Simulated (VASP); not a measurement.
# SrIBr in VASP: further runs, part 2 of 2

VASP 6.6.1. The steps go on from the part before.

**3. Single point, PBE+D3(BJ)**

File INCAR:

```
SYSTEM = SrIBr
ALGO = Normal ; DIPOL = 0.5 0.5 0.500
EDIFF = 1E-6 ; ENCUT = 520
GGA = PE ; IDIPOL = 3
ISIF = 2 ; ISMEAR = 0
IVDW = 12 ; LASPH = .True.
LCHARG = .False. ; LDIPOL = .True.
LREAL = .False. ; LWAVE = .False.
NBANDS = 19 ; NELM = 100
PREC = Accurate ; SIGMA = 0.02
```

File KPOINTS:

```
k-points
0
Gamma
  6 6 1
  0 0 0
```

File POSCAR:

```
SrIBr
1.0
    4.4241618796      0.0000000000      0.0000000000
   -2.2120809398      3.8314365782      0.0000000000
    0.0000000000      0.0000000000     32.0000000000
Sr Br I
1 1 1
Direct
    0.0000000000      0.0000000000      0.5034754045
    0.3333333333      0.6666666667      0.5579508888
    0.3333333333      0.6666666667      0.4385737067
```

Potentials or basis: VASP PAW PBE potentials, release 64 (Sr_sv, Br, I).

Command:

```console
cat potpaw_PBE.64/Sr_sv/POTCAR potpaw_PBE.64/Br/POTCAR potpaw_PBE.64/I/POTCAR > POTCAR
mpirun -np 1 vasp_std > vasp.out
```

OUTCAR:

```text
SYSTEM = SrIBr
   EDIFF = 1E-6
   ENCUT = 520
   GGA = PE
   ISIF = 2
   ISMEAR = 0
   IVDW = 12
   LASPH = .True.
   LREAL = .False.
   NELM = 100
   PREC = Accurate
 IVDW          = 12

 ion  position               nearest neighbor table
   1  0.000  0.000  0.503-   2 3.09   2 3.09   2 3.09   3 3.29   3 3.29   3 3.29
   2  0.333  0.667  0.558-   1 3.09   1 3.09   1 3.09
   3  0.333  0.667  0.439-   1 3.29   1 3.29   1 3.29

  LATTYP: Found a hexagonal cell.
 ALAT       =     4.4241618796
 C/A-ratio  =     7.2330083914

  Lattice vectors:

 A1 = (   4.4241618796,   0.0000000000,   0.0000000000)
 A2 = (  -2.2120809398,   3.8314365782,   0.0000000000)
 A3 = (   0.0000000000,   0.0000000000,  32.0000000000)

Analysis of symmetry for initial positions (statically):
=====================================================================
 Subroutine PRICEL returns:
 Original cell was already a primitive cell.

 Routine SETGRP: Setting up the symmetry group for a
 hexagonal supercell.

 Subroutine GETGRP returns: Found  6 space group operations
 (whereof  6 operations were pure point group operations)
 out of a pool of 24 trial point group operations.

The static configuration has the point symmetry C_3v.

Analysis of symmetry for dynamics (positions and initial velocities):
=====================================================================
 Subroutine PRICEL returns:
 Original cell was already a primitive cell.

 Routine SETGRP: Setting up the symmetry group for a
 hexagonal supercell.

 Subroutine GETGRP returns: Found  6 space group operations
 (whereof  6 operations were pure point group operations)
 out of a pool of 24 trial point group operations.

The dynamic configuration has the point symmetry C_3v.

 Subroutine INISYM returns: Found  6 space group operations
 (whereof  6 operations are pure point group operations),
 and found     1 'primitive' translations
[... 102 lines left out ...]
  Thomas-Fermi vector in A             =   1.622567
   LORBIT       =      0    0 simple, 1 ext, 2 COOP (PROOUT), +10 PAW based schemes
   GGA     = PE    functional components
   LHFCALC =     F    Hartree Fock is set to
   AEXX    =    0.0000 exact exchange contribution
   IVDW    =    12    specifies the selected vdW correction
   LEPSILON=     F    determine dielectric tensor
   LRPA    =     F    only Hartree local field effects (RPA)
 non-spin polarized calculation
 Gauss-broadening in eV      SIGMA  =   0.02
  energy-cutoff  :      520.00
  volume of cell :      542.43
 maximum number of plane-waves:     14645
 NGX is ok and might be reduce to    36
   NGX = 17   NGY = 17   NGZ =119

 dipolmoment           0.000000      0.000000      0.000009 electrons x Angstroem

 number of electron      23.9999997 magnetization

 dipolmoment           0.000000      0.000000     -0.015363 electrons x Angstroem

 Free energy of the ion-electron system (eV)
  ---------------------------------------------------
  ext. energy  EPLUGINS =         0.00000000
  ---------------------------------------------------
  free energy    TOTEN  =       -10.22899426 eV

  energy without entropy =      -10.22899426  energy(sigma->0) =      -10.22899426

 E-fermi :  -5.0595     XC(G=0):  -1.9995

 val. band max:       -5.2007238830   @ k =   0.0000   0.0000   0.0000
 cond. band min:      -1.5856093678   @ k =   0.5000   0.0000   0.0000
 fundamental gap:      3.6151145152
 Fermi energy:        -5.0595480479

 k-point     1 :       0.0000    0.0000    0.0000
  band No.  band energies     occupation
      1     -39.2773      2.00000
      2     -21.3510      2.00000
      3     -21.2725      2.00000
      4     -21.2725      2.00000
      5     -18.5388      2.00000
      6     -15.9362      2.00000
[... 131 lines left out ...]
      6     -15.7038      2.00000
[... 11 lines left out ...]
     18       1.9992      0.00000
     19       2.6434      0.00000

------------------------ aborting loop because EDIFF is reached ----------------------------------------

 vacuum level on the upper side and lower side of the slab       (xc-potential included)        -0.087         0.075

 Edisp (eV)   -0.52971

 E8    (eV) :    -0.2615

  FORCE on cell =-STRESS in cart. coord.  units (eV):
  Direction    XX          YY          ZZ          XY          YZ          ZX
  --------------------------------------------------------------------------------------
  -------------------------------------------------------------------------------------
  Total       0.04802     0.04802     0.00911    -0.00000     0.00000    -0.00000
  in kB       0.14185     0.14185     0.02690    -0.00000     0.00000    -0.00000
  external pressure =        0.10 kB  Pullay stress =        0.00 kB

 VOLUME and BASIS-vectors are now :
 -----------------------------------------------------------------------------
  energy-cutoff  :      520.00
  volume of cell :      542.43
      direct lattice vectors                 reciprocal lattice vectors
     4.424161880  0.000000000  0.000000000     0.226031512  0.130499354  0.000000000
    -2.212080940  3.831436578  0.000000000     0.000000000  0.260998709  0.000000000
     0.000000000  0.000000000 32.000000000     0.000000000  0.000000000  0.031250000

 POSITION                                       TOTAL-FORCE (eV/Angst)
 -----------------------------------------------------------------------------------
      0.00000      0.00000     16.11121        -0.000000      0.000000     -0.012797
     -0.00000      2.55429     17.85443        -0.000000     -0.000000      0.010715
     -0.00000      2.55429     14.03436         0.000000      0.000000      0.002082
 -----------------------------------------------------------------------------------
    total drift:                                0.000000     -0.000000     -0.000511

  FREE ENERGIE OF THE ION-ELECTRON SYSTEM (eV)
  ---------------------------------------------------
  free  energy   TOTEN  =       -10.7586994161 eV

  energy  without entropy=      -10.7586994161  energy(sigma->0) =      -10.75869942

 vacuum level on the upper side and lower side of the slab         1.527         1.691
```

Wall time 1.8 min (1 thread of AMD EPYC 9R45 (Zen 5), shared host); peak memory 0.65 GiB.

Results:

* Free energy: -10.7587 eV
* Largest force: 0.013 eV/Å
* Band gap on the k mesh: 3.62 eV (least direct gap 3.89 eV)
* Dispersion energy per atom: -0.177 eV

Forces in eV/Å, atoms in the order of the input:
```
Sr   0.000  0.000 -0.013
Br   0.000  0.000  0.011
I    0.000  0.000  0.002
```

Caveat: spin-orbit coupling is left out, which moves the levels of the heavy elements.
